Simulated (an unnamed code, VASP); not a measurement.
**One calculation of KTaS3, two programs**

```xyz
10
Lattice="6.8223 0.0000 0.0000 0.0000 6.8223 0.0000 0.0000 0.0000 4.8944" Properties=species:S:1:pos:R:3 pbc="T T T"
K     0.0000    3.4111    2.4472
K     3.4111    0.0000    2.4472
Ta    3.4111    3.4111    0.0000
Ta    0.0000    0.0000    0.0000
S     5.3609    1.9498    0.0000
S     4.8725    5.3609    0.0000
S     3.4111    3.4111    2.4472
S     1.4614    4.8725    0.0000
S     1.9498    1.4614    0.0000
S     0.0000    0.0000    2.4472
```

Alike in both runs: functional PBE; k mesh 6 × 6 × 8; occupations gaussian, width 0.1 eV; no spin polarisation.

The unnamed code relaxed the structure, and its values are those at the end. VASP's run is a single point on that final structure, the one shown.

|  | VASP | unnamed code |
| --- | --- | --- |
| version | VASP 6.6.1 | unnamed code |
| potentials or method | VASP PAW PBE potentials, release 64 (K_sv, Ta_pv, S) | scalar-relativistic, plane waves, PAW |
| plane-wave cutoff (eV) | 520 | 420 |
| valence electrons in the cell | 76 | 80 |

```csv
,VASP,unnamed code,unnamed code less VASP
gap on the k mesh at the Fermi level (eV),none,none,-
pressure (GPa),0.0,0.0,-0.03
```

A gap of «none» marks a metal or a gap that the smearing closes. VASP's potentials hold 76 valence electrons a cell and the unnamed code's 80, so a difference there can come from the potentials and not from the codes.

Spin-orbit coupling is off throughout.

Run times:

- unnamed code: 6.2 min of wall time on 1 thread of an Intel Xeon at 2.5 GHz (Skylake/Cascade Lake), started by `dft run input.yaml --threads 1 --pin off --max-ram 2560MiB --backend cpu --events-out ev --progress --plain --runs-dir out`.

Each run was timed once on a shared host, so it is rough. The unnamed code's time covers its whole relaxation, of 5 steps. The unnamed code was a development build. These times show the scale of the cost.
